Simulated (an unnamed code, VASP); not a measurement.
C in VASP and in the unnamed code

POSCAR

```
C
1.0
   -2.4664320232     -1.4374730201      3.3532649660
    2.4830017754     -1.3779519846      3.3906407555
    0.0598316049      2.7707865338      3.3530412185
C
8
Direct
    0.1636062327      0.1638247902      0.1697707572
    0.6660659803      0.6719894424      0.1665721256
    0.6745854009      0.1632666366      0.6632644852
    0.1609991380      0.6545913299      0.6665716341
    0.8263845032      0.8421594093      0.8288352187
    0.3278941415      0.3414994450      0.8300210111
    0.3344979354      0.8367650495      0.3294890224
    0.8459666680      0.3259038971      0.3454757457
```

The input INCAR.step1:

```
SYSTEM = C
PREC = Accurate ; ENCUT = 520
ISMEAR = 0 ; SIGMA = 0.05
LREAL = .False. ; LASPH = .True.
NELM = 80 ; NBANDS = 26
GGA = PE ; ALGO = Normal
EDIFF = 1E-4 ; LWAVE = .True.
LCHARG = .False.
```

The input INCAR.step2:

```
SYSTEM = C
PREC = Accurate ; ENCUT = 520
EDIFF = 1E-7 ; ISMEAR = 0
SIGMA = 0.05 ; LREAL = .False.
LASPH = .True. ; NELM = 80
ALGO = Normal ; ISIF = 2
LWAVE = .False. ; LCHARG = .False.
METAGGA = R2SCAN ; LMIXTAU = .True.
NBANDS = 26 ; ISTART = 1
```

Contents of KPOINTS:

```
Automatic mesh
0
Gamma
  6 6 6
  0 0 0
```

Input for the unnamed code:

```yaml
crystal:
  lattice:
    - [-2.4664320232, -1.4374730201, 3.353264966]
    - [2.4830017754, -1.3779519846, 3.3906407555]
    - [0.0598316049, 2.7707865338, 3.3530412185]
  atoms:
    - { symbol: C, position: [0.1636062327, 0.1638247902, 0.1697707572] }
    - { symbol: C, position: [0.6660659803, 0.6719894424, 0.1665721256] }
    - { symbol: C, position: [0.6745854009, 0.1632666366, 0.6632644852] }
    - { symbol: C, position: [0.160999138, 0.6545913299, 0.6665716341] }
    - { symbol: C, position: [0.8263845032, 0.8421594093, 0.8288352187] }
    - { symbol: C, position: [0.3278941415, 0.341499445, 0.8300210111] }
    - { symbol: C, position: [0.3344979354, 0.8367650495, 0.3294890224] }
    - { symbol: C, position: [0.845966668, 0.3259038971, 0.3454757457] }
basis:
  ecutwfc: 500
kpoints:
  mp_grid: { grid: [6, 6, 6] }
hamiltonian:
  xc: r2scan
scf:
  occupations: { method: gaussian, width: 0.05 }
output:
  forces: true
  stress: true
  eigenvalues: true
```

Change from the starting cell: all atoms moved at random (sigma 0.03 Å a component), cell strained at random (sigma 0.01).

Alike in both runs: task single point; functional r2SCAN; k mesh 6 × 6 × 6; occupations gaussian, width 0.05 eV; no spin polarisation.

|  | VASP | unnamed code |
| --- | --- | --- |
| version | VASP 6.6.1 | unnamed code |
| potentials or method | VASP PAW PBE potentials, release 64 (C) | scalar-relativistic, plane waves, PAW |
| plane-wave cutoff (eV) | 520 | 500 |
| valence electrons in the cell | 32 | 32 |

VASP gave:

| Item | Value |
| --- | --- |
| gap on the k mesh at the Fermi level (eV) | 0.24 |
| least direct gap on the mesh (eV) | 0.24 |
| pressure (GPa) | 7.7 |
| traceless stress, the component that is largest in VASP (GPa) | 14.25 |
| rms of the force components (eV/Å) | 1.815 |

What did the unnamed code give for the same quantities?

gap on the k mesh at the Fermi level (eV): 0.24; least direct gap on the mesh (eV): 0.24; pressure (GPa): 7.0; traceless stress, the component that is largest in VASP (GPa): 13.82; rms of the force components (eV/Å): 1.805.

VASP's potentials were made for PBE, not for r2SCAN. Atom by atom the forces differ by 0.014 eV/Å (rms over components). With one functional, cell and mesh, what is left measures potentials, basis and numerics.

Cost of the runs:

|  | VASP | unnamed code |
| --- | --- | --- |
| wall time | not given | 75 s |
| run on | 1 core | 1 thread |
| processor | AMD EPYC 7R43 (Zen 3) | Arm Neoverse N1 |
| launch command | `mpirun -np 1 vasp_std > vasp.out` | `dft run input.yaml --threads 1 --pin off --max-ram 2560MiB --backend cpu --events-out ev --progress --plain --runs-dir out` |

Each time is that of a single run on a shared host, so it is rough. A run may also have computed things that aren't shown. The unnamed code was a development build.
